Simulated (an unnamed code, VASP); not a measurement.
Ir in VASP and in the unnamed code

```
Ir
1.0
     0.00000    1.96769    1.87171
     1.96769    0.00000    1.87171
     1.96769    1.96769    0.00000
Ir
1
Direct
  0.00000 0.00000 0.00000
```

Change from the starting cell: strain +0.025 along x and y, -0.025 along z, atoms carried along.

Alike in both runs: task single point; functional r2SCAN; k mesh 22 × 22 × 22; occupations gaussian, width 0.15 eV; no spin polarisation.

```csv
,VASP,unnamed code
version,VASP 6.6.1,unnamed code
potentials or method,"VASP PAW PBE potentials, release 64 (Ir)","scalar-relativistic, plane waves, PAW"
plane-wave cutoff (eV),520,500
valence electrons in the cell,9,17
```

```tsv
	VASP	unnamed code	unnamed code less VASP
gap on the k mesh at the Fermi level (eV)	none	none	-
pressure (GPa)	-4.4	-6.6	-2.24
traceless stress, the component that is largest in VASP (GPa)	11.56	11.56	+0.002
```

VASP's potentials were made for PBE, not for r2SCAN. A gap of «none» marks a metal or a gap that the smearing closes. VASP's potentials hold 9 valence electrons a cell and the unnamed code's 17, so a difference there can come from the potentials and not from the codes.

Spin-orbit coupling is off throughout.

Cost of the runs:

|  | VASP | unnamed code |
| --- | --- | --- |
| wall time | not given | 14 s |
| run on | 1 core | 1 thread |
| processor | Intel Xeon Platinum 8375C (Ice Lake) | AMD EPYC 7R43 (Zen 3) |
| launch command | `mpirun -np 1 vasp_std > vasp.out` | `dft run input.yaml --threads 1 --pin off --max-ram 2560MiB --backend cpu --events-out ev --progress --plain --runs-dir out` |

Each time is that of a single run on a shared host, so it is rough. A time includes anything else that the run computed. The unnamed code was a development build.
